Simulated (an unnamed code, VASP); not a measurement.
**Two plane-wave programs on W**

```
W
1.0
     0.00000    2.77607    2.77607
     2.77607    0.00000    2.77607
     2.77607    2.77607    0.00000
W
2
Direct
  0.12500 0.12500 0.12500
  0.87500 0.87500 0.87500
```

Alike in both runs: task relaxation of cell and atoms; functional revPBE; k mesh 10 × 10 × 10; occupations fermi-dirac, width 0.1 eV; no spin polarisation.

|  | VASP | unnamed code |
| --- | --- | --- |
| version | VASP 6.6.1 | unnamed code |
| potentials or method | VASP PAW PBE potentials, release 64 (W_sv), cutoff 600 eV | plane waves (420 eV) with PAW, scalar-relativistic |
| valence electrons in the cell | 28 | 28 |

```csv
,VASP,unnamed code,unnamed code less VASP
relaxed volume (Å³/atom),25.21,25.12,-0.086
relaxed cell length with the largest relative difference (Å),4.147,4.142,-0.0047
```

VASP's potentials were made for PBE, not for revPBE.

Spin-orbit coupling is off throughout. Noted on VASP's run: the volume moved by over 15 %.

Run times:

|  | VASP | unnamed code |
| --- | --- | --- |
| wall time | not given | 4.4 s |
| run on | 1 core | 2 threads |
| processor | Intel Xeon 8259CL | Arm Neoverse V2 |
| launch command | `mpirun -np 1 vasp_std > vasp.out` | not recorded |

Each time is that of a single run on a shared host, so it is rough. The unnamed code's time covers its whole relaxation, of 5 steps. The unnamed code was a development build. These times show the scale of the cost.
